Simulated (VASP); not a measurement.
Wanted: the native input for a VASP 6.6.1 run.

```
Task                   : single point
Functional             : r2SCAN
Potentials or basis    : VASP PAW PBE potentials, release 64 (Cs_sv, H)
Cutoff                 : 520 eV
k mesh                 : 6 × 6 × 4
Occupations            : fermi-dirac, width 0.02 eV
Spin                   : no spin polarisation
Dipole correction      : no
Further INCAR settings : ALGO = Normal; EDIFF = 1e-07; NBANDS = 18
```

The system is CsH.

```
Cs H
1.0
     5.33942    0.00000    0.00000
    -2.66971    4.62407    0.00000
     0.00000    0.00000    6.35160
Cs H
2 2
Cartesian
  0.0000 3.0827 -0.3970
  2.6697 1.5414 2.7788
  0.0000 3.0827 2.7788
  2.6697 1.5414 5.9546
```

One way to write it, as run:

POSCAR

```
CsH
1.0
    5.3394202416      0.0000000000      0.0000000000
   -2.6697101208      4.6240735707      0.0000000000
    0.0000000000      0.0000000000      6.3516047430
Cs H
2 2
Direct
    0.3333333333      0.6666666667     -0.0624994628
    0.6666666667      0.3333333333      0.4375005372
    0.3333333333      0.6666666667      0.4374994628
    0.6666666667      0.3333333333      0.9374994628
```

INCAR.step1

```
ALGO = Normal
EDIFF = 1E-4
ENCUT = 520
GGA = PE
ISMEAR = -1
LASPH = T
LCHARG = F
LREAL = F
LWAVE = T
NBANDS = 18
NELM = 100
PREC = Accurate
SIGMA = 0.02
```

INCAR.step2

```
ALGO = Normal
EDIFF = 1E-7
ENCUT = 520
ISIF = 2
ISMEAR = -1
ISTART = 1
LASPH = T
LCHARG = T
LELF = T
LMIXTAU = T
LREAL = F
LVHAR = T
LWAVE = F
METAGGA = R2SCAN
NBANDS = 18
NELM = 100
PREC = Accurate
SIGMA = 0.02
```

KPOINTS

```
k-points
0
Gamma
  6 6 4
```

Potentials or basis: VASP PAW PBE potentials, release 64 (Cs_sv, H).

Launch:

```sh
$ cat potpaw_PBE.64/Cs_sv/POTCAR potpaw_PBE.64/H/POTCAR > POTCAR
$ cp INCAR.step1 INCAR
$ mpirun -np 1 vasp_std > vasp.out
$ cp INCAR.step2 INCAR
$ mpirun -np 1 vasp_std > vasp.out
```

Results of the run:

```yaml
Pressure: 0.0 GPa
Band_gap_on_the_k_mesh: 3.20 eV, indirect (least direct gap 3.37 eV)
```

Caveat: the PAW data sets were made with another functional, which shifts forces and pressure a little; spin-orbit coupling is left out, which moves the levels of the heavy elements.

Wall time 2.3 min on 1 thread of AMD EPYC 9R45 96-Core Processor (Zen 5) (shared host), peak memory 0.28 GiB.
